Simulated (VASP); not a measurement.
## Sr8AsO6 (a cell with a defect): single point with PBEsol

Sr8AsO6 (a cell with a defect):

```
O As Sr
1.0
    10.24549    0.00000    0.00000
     0.00000    5.12275    0.00000
     0.00000    0.00000    5.12275
O As Sr
6 1 8
Cartesian
  7.7634 5.1000 5.0720
  0.0397 2.5547 0.0356
  10.2313 5.0754 2.5363
  5.1405 5.1223 2.5701
  2.5352 2.5662 2.5644
  7.7225 2.5599 2.5820
  5.0904 2.5046 5.1028
  10.2230 0.0146 5.1167
  5.0668 0.0347 0.0213
  2.5420 2.5448 5.0563
  7.7442 2.5707 0.0247
  2.5281 0.0214 2.6547
  7.6770 0.0316 2.6237
  10.1952 2.5067 2.5602
  5.0727 2.5955 2.5466
```

```
Program             : VASP 6.6.1
Task                : single point
Functional          : PBEsol
Potentials or basis : VASP PAW PBE potentials, release 64 (O, As, Sr_sv)
Cutoff              : 520 eV
k mesh              : 2 × 2 × 2, shifted
Occupations         : fermi-dirac, width 0.05 eV
Spin                : no spin polarisation
```

| Item | Value |
| --- | --- |
| Largest force | 3.273 eV/Å |

Forces on the atoms (eV/Å):
```
O    0.250  0.141  0.310
O   -0.397 -0.101 -0.176
O   -0.095  0.171  0.160
O   -0.154  0.085 -0.007
O   -0.552 -0.040  0.074
O    0.439  0.015 -0.018
As   0.944  1.719  0.076
Sr  -0.162 -0.314  0.255
Sr   0.612 -2.085  0.069
Sr  -3.224  0.291  0.483
Sr   1.649  0.123 -0.037
Sr   0.643 -0.183 -0.698
Sr  -0.761 -0.256 -0.371
Sr   0.561  0.422 -0.078
Sr   0.247  0.012 -0.042
```

Levels at points of the mesh, in eV from the Fermi level:
```tsv
k point	band 59	band 60	band 61	band 62	band 63	band 64
(0.25, 0.25, 0.25)	-2.06	-1.96	-0.64	0.64	0.95	1.11
```

It took 2.1 min on 1 thread of Intel Xeon 8481C (shared host), peak memory 0.35 GiB.

Caveat: the k points lie up to 0.61 Å⁻¹ apart; the cell carries a net charge on a neutralising background, which shifts energy and pressure; the cell is charged against a uniform background, so pressure and absolute levels hang on convention; the PAW data sets were made with another functional, which shifts forces and pressure a little.
